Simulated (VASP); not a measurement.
# PbS in VASP: single point with PBE

Aim: the single point of PbS with PBE.

Everything below comes from runs of VASP 6.6.1. Logs are shortened: lines on timing, memory, paths and dates and some standing lists are left out, and cuts for length are marked.

**1. The cell of the first run**

The cell holds a slab with vacuum, 4 atoms: a = 4.151 Å, b = 4.109 Å, c = 11.770 Å, α = 94.54°, β = 93.77°, γ = 89.21°.

**2. Single point, PBE (equal xy, yz and zx shear strains of -1 %)**

The input, INCAR:

```
ALGO = Normal
EDIFF = 1E-7
ENCUT = 520
GGA = PE
ISIF = 2
ISMEAR = -1
LASPH = T
LCHARG = F
LREAL = F
LWAVE = F
NBANDS = 28
NELM = 60
PREC = Accurate
SIGMA = 0.01
```

The input, KPOINTS:

```
k-points
0
Gamma
  7 7 3
```

The input, POSCAR:

```
PbS
1.0
    2.9550000000     -2.9147025000     -0.0002025000
    2.9260000000      2.8852975000     -0.0292025000
   -1.1385964500     -0.0531462000     11.7146902500
Pb S
2 2
Direct
    0.7756000000      0.7756000000      0.6363800000
    0.2244000000      0.2244000000      0.3636200000
    0.2684000000      0.2684000000      0.5986000000
    0.7316000000      0.7316000000      0.4014000000
```

Potentials or basis: VASP PAW PBE potentials, release 64 (Pb_d, S).

Run with:

```sh
> cat potpaw_PBE.64/Pb_d/POTCAR potpaw_PBE.64/S/POTCAR > POTCAR
> mpirun -np 1 vasp_std > vasp.out
```

OUTCAR:

```text
EDIFF = 1E-7
   ENCUT = 520
   GGA = PE
   ISIF = 2
   ISMEAR = -1
   LASPH = T
   LREAL = F
   NELM = 60
   PREC = Accurate

 ion  position               nearest neighbor table
   1  0.776  0.776  0.636-   4 2.75   3 2.93   3 2.94   3 2.97   3 2.98
   2  0.224  0.224  0.364-   3 2.75   4 2.93   4 2.94   4 2.97   4 2.98
   3  0.268  0.268  0.599-   2 2.75   1 2.93   1 2.94   1 2.97   1 2.98
   4  0.732  0.732  0.401-   1 2.75   2 2.93   2 2.94   2 2.97   2 2.98

  LATTYP: Found a triclinic cell.
 ALAT       =     4.1094124214
 B/A-ratio  =     1.4114292759
 C/A-ratio  =     2.8641594672
 COS(alpha) =     0.0090079784
 COS(beta)  =     0.0791222930
 COS(gamma) =     0.6985771810

  Lattice vectors:

 A1 = (  -2.9260000000,  -2.8852975000,   0.0292025000)
 A2 = (   0.0290000000,  -5.8000000000,   0.0290000000)
 A3 = (  -1.1385964500,  -0.0531462000,  11.7146902500)

Analysis of symmetry for initial positions (statically):
=====================================================================
 Subroutine PRICEL returns:
 Original cell was already a primitive cell.

 Routine SETGRP: Setting up the symmetry group for a
 triclinic supercell.

 Subroutine GETGRP returns: Found  2 space group operations
 (whereof  2 operations were pure point group operations)
 out of a pool of  2 trial point group operations.

The static configuration has the point symmetry S_2 .

Analysis of symmetry for dynamics (positions and initial velocities):
=====================================================================
 Subroutine PRICEL returns:
 Original cell was already a primitive cell.

 Routine SETGRP: Setting up the symmetry group for a
 triclinic supercell.

 Subroutine GETGRP returns: Found  2 space group operations
 (whereof  2 operations were pure point group operations)
 out of a pool of  2 trial point group operations.

The dynamic configuration has the point symmetry S_2 .

 Subroutine INISYM returns: Found  2 space group operations
 (whereof  2 operations are pure point group operations),
 and found     1 'primitive' translations

----------------------------------------------------------------------------------------

                                     Primitive cell

  volume of cell :     199.6857

  direct lattice vectors                    reciprocal lattice vectors
     2.955000000 -2.914702500 -0.000202500     0.169260029 -0.171489128  0.015673045
     2.926000000  2.885297500 -0.029202500     0.170992918  0.173355787  0.017405934
    -1.138596450 -0.053146200 11.714690250     0.000429179  0.000429179  0.085406566

  length of vectors
     4.150604258  4.109412421 11.770012491     0.241460395  0.244118359  0.085408723

  position of ions in fractional coordinates (direct lattice)
     0.775600000  0.775600000  0.636380000
     0.224400000  0.224400000  0.363620000
     0.268400000  0.268400000  0.598600000
     0.731600000  0.731600000  0.401400000

  ion indices of the primitive-cell ions
   primitive index   ion index
                 1           1
                 2           2
                 3           3
                 4           4

----------------------------------------------------------------------------------------

 KPOINTS: k-points

Automatic generation of k-mesh.
 Grid dimensions read from file:
 generate k-points for:    7    7    3

 Generating k-lattice:

  Cartesian coordinates                     Fractional coordinates (reciprocal lattice)
     0.024180004 -0.024498447  0.002239006     0.142857143 -0.000000000  0.000000000
     0.024427560  0.024765112  0.002486562     0.000000000  0.142857143 -0.000000000
     0.000143060  0.000143060  0.028468855     0.000000000 -0.000000000  0.333333333

  Length of vectors
     0.034494342  0.034874051  0.028469574

  Shift w.r.t. Gamma in fractional coordinates (k-lattice)
     0.000000000  0.000000000  0.000000000

 Subroutine IBZKPT returns following result:
 ===========================================

 Found     74 irreducible k-points:

 Following reciprocal coordinates:
            Coordinates               Weight
  0.000000  0.000000  0.000000      1.000000
  0.142857 -0.000000  0.000000      2.000000
  0.285714 -0.000000  0.000000      2.000000
  0.428571 -0.000000 -0.000000      2.000000
 -0.000000  0.142857  0.000000      2.000000
  0.142857  0.142857  0.000000      2.000000
[... 16 lines left out ...]
 -0.428571  0.428571 -0.000000      2.000000
 -0.285714  0.428571  0.000000      2.000000
 [... further k-points ...]
   k-points           NKPTS =     74   k-points in BZ     NKDIM =     74   number of bands    NBANDS=     28
   number of dos      NEDOS =    301   number of ions     NIONS =      4
   total plane-waves  NPLWV =  92160
   dimension x,y,z NGX =    32 NGY =   32 NGZ =   90
   dimension x,y,z NGXF=    64 NGYF=   64 NGZF=  180
   ions per type =               2   2
   NGX,Y,Z   is equivalent  to a cutoff of  12.82, 12.95, 12.71 a.u.
   NGXF,Y,Z  is equivalent  to a cutoff of  25.63, 25.89, 25.42 a.u.
 SYSTEM =  unknown system
   PREC   = accura    normal or accurate (medium, high low for compatibility)
   ISTART =      0    job   : 0-new  1-cont  2-samecut
   ICHARG =      2    charge: 1-file 2-atom 10-const
   ISPIN  =      1    spin polarized calculation?
   LNONCOLLINEAR =      F non collinear calculations
   LSORBIT =      F    spin-orbit coupling
   LASPH  =      T    aspherical Exc in radial PAW
   ENCUT  =  520.0 eV  38.22 Ry    6.18 a.u.   7.72  7.64 21.88*2*pi/ulx,y,z
   NELM   =     60;   NELMIN=  2; NELMDL= -5     # of ELM steps
   EDIFF  = 0.1E-06   stopping-criterion for ELM
   LREAL  =      F    real-space projection
   EDIFFG = 0.1E-05   stopping-criterion for IOM
   NSW    =      0    number of steps for IOM
   IBRION =     -1    ionic relax: 0-MD 1-quasi-New 2-CG
   NFREE  =      0    steps in history (QN), initial steepest desc. (CG)
   ISIF   =      2    stress and relaxation
   ISYM   =      2    0-nonsym 1-usesym 2-fastsym
   POTIM  = 0.5000    time-step for ionic-motion
   TEBEG  =    0.0;   TEEND  =   0.0 temperature during run
   PSTRESS=    0.0 pullay stress
   NELECT =      40.0000    total number of electrons
   NUPDOWN=      -1.0000    fix difference up-down
   EMIN   =  10.00;   EMAX   =-10.00  energy-range for DOS
   EFERMI =   0.00;   METHOD = LEGACY
   ISMEAR =    -1;   SIGMA  =   0.01  broadening in eV -4-tet -1-fermi 0-gaus
   EFERMI_NEDOS =   21; number of points for ismear=-14 and -15
   IALGO  =     38    algorithm
   IMIX   =      4    mixing-type and parameters
     AMIX     =   0.40;   BMIX     =  1.00
     AMIX_MAG =   1.60;   BMIX_MAG =  1.00
  volume/ion in A,a.u.               =      49.92       336.89
  Fermi-wavevector in a.u.,A,eV,Ry     =   0.957883  1.810136 12.483888  0.917540
  Thomas-Fermi vector in A             =   2.086941
   LORBIT       =      0    0 simple, 1 ext, 2 COOP (PROOUT), +10 PAW based schemes
   GGA     = PE    functional components
   LHFCALC =     F    Hartree Fock is set to
   AEXX    =    0.0000 exact exchange contribution
   IVDW    =     0    specifies the selected vdW correction
   LEPSILON=     F    determine dielectric tensor
   LRPA    =     F    only Hartree local field effects (RPA)
 non-spin polarized calculation
  energy-cutoff  :      520.00
  volume of cell :      199.69
 maximum number of plane-waves:      5398
   NGX = 15   NGY = 15   NGZ = 43

 number of electron      40.0000009 magnetization

 Free energy of the ion-electron system (eV)
  ---------------------------------------------------
  ext. energy  EPLUGINS =         0.00000000
  ---------------------------------------------------
  free energy    TOTEN  =       -17.18207435 eV

  energy without entropy =      -17.18207435  energy(sigma->0) =      -17.18207435

 E-fermi :   0.9256     XC(G=0):  -5.9143

 val. band max:        0.7107891274   @ k =   0.0000   0.0000   0.0000
 cond. band min:       1.9793028340   @ k =   0.0000   0.0000   0.3333
 fundamental gap:      1.2685137066
 Fermi energy:         0.9255861948

 k-point     1 :       0.0000    0.0000    0.0000
  band No.  band energies     occupation
      1     -15.6243      2.00000
      2     -15.5447      2.00000
      3     -15.5406      2.00000
      4     -15.5339      2.00000
      5     -15.5044      2.00000
      6     -15.4992      2.00000
[... 20 lines left out ...]
     27       7.0218      0.00000
     28       7.2642      0.00000

 k-point     2 :       0.1429   -0.0000    0.0000
  band No.  band energies     occupation
      1     -15.6146      2.00000
      2     -15.5412      2.00000
      3     -15.5371      2.00000
      4     -15.5243      2.00000
      5     -15.5052      2.00000
      6     -15.5005      2.00000
[... 20 lines left out ...]
     27       6.5806      0.00000
     28       6.8761      0.00000

 k-point     3 :       0.2857   -0.0000    0.0000
  band No.  band energies     occupation
      1     -15.5930      2.00000
      2     -15.5447      2.00000
      3     -15.5215      2.00000
      4     -15.5107      2.00000
      5     -15.5102      2.00000
      6     -15.5070      2.00000
[... 20 lines left out ...]
     27       6.1006      0.00000
     28       7.2886      0.00000

 k-point     4 :       0.4286   -0.0000   -0.0000
  band No.  band energies     occupation
      1     -15.5713      2.00000
      2     -15.5546      2.00000
      3     -15.5201      2.00000
      4     -15.5194      2.00000
      5     -15.5142      2.00000
      6     -15.5092      2.00000
[... 578 lines left out ...]
     27       7.4596      0.00000
     28       7.9491      0.00000

 k-point    23 :      -0.4286    0.4286   -0.0000
  band No.  band energies     occupation
      1     -15.6249      2.00000
      2     -15.6207      2.00000
      3     -15.5251      2.00000
      4     -15.5197      2.00000
      5     -15.5043      2.00000
      6     -15.5033      2.00000
[... 20 lines left out ...]
     27       7.5052      0.00000
     28       8.0733      0.00000

 k-point    24 :      -0.2857    0.4286    0.0000
  band No.  band energies     occupation
      1     -15.6016      2.00000
      2     -15.5901      2.00000
      3     -15.5229      2.00000
      4     -15.5207      2.00000
      5     -15.5094      2.00000
      6     -15.5049      2.00000
[... 20 lines left out ...]
     27       6.6436      0.00000
     28       7.5459      0.00000

 [... further k-points ...]

------------------------ aborting loop because EDIFF is reached ----------------------------------------

  FORCE on cell =-STRESS in cart. coord.  units (eV):
  Direction    XX          YY          ZZ          XY          YZ          ZX
  --------------------------------------------------------------------------------------
  -------------------------------------------------------------------------------------
  Total        0.6302980      1.7437547     -1.5091068      0.1439345      0.0667062      0.0552236
  in kB        5.0571922     13.9910053    -12.1083092      1.1548576      0.5352171      0.4430860
  external PRESSURE =       2.3132961 kB  Pullay stress =       0.0000000 kB

 VOLUME and BASIS-vectors are now :
 -----------------------------------------------------------------------------
  energy-cutoff  :      520.00
  volume of cell :      199.69
      direct lattice vectors                 reciprocal lattice vectors
     2.955000000 -2.914702500 -0.000202500     0.169260029 -0.171489128  0.015673045
     2.926000000  2.885297500 -0.029202500     0.170992918  0.173355787  0.017405934
    -1.138596450 -0.053146200 11.714690250     0.000429179  0.000429179  0.085406566

 POSITION                                       TOTAL-FORCE (eV/Angst)
 -----------------------------------------------------------------------------------
      3.83672     -0.05663      7.43219         0.001418      0.004630     -0.410361
      0.90568     -0.02592      4.25310        -0.001418     -0.004630      0.410361
      0.89690     -0.03971      7.00452         0.023185      0.026929     -0.065598
      3.84551     -0.04285      4.68076        -0.023185     -0.026929      0.065598
 -----------------------------------------------------------------------------------
    total drift:                                0.000000      0.000000      0.000000

  FREE ENERGIE OF THE ION-ELECTRON SYSTEM (eV)
  ---------------------------------------------------
  free  energy   TOTEN  =       -17.1820743495 eV

  energy  without entropy=      -17.1820743495  energy(sigma->0) =      -17.18207435
```

It took 12 min on 1 thread of Intel Xeon 8259CL, shared host; peak memory 0.52 GiB.

Results:

```yaml
Free_energy: -17.1821 eV
Largest_force: 0.410 eV/Å
Band_gap_on_the_k_mesh: 1.27 eV
```

Forces in eV/Å, atoms in the order of the input:
```
Pb   0.001  0.005 -0.410
Pb  -0.001 -0.005  0.410
S    0.023  0.027 -0.066
S   -0.023 -0.027  0.066
```

Caveat: the cell differs from its parent crystal (equal xy, yz and zx shear strains of -1 %); there is no dipole correction, which matters where the two faces differ; spin-orbit coupling is left out, which moves the levels of the heavy elements.
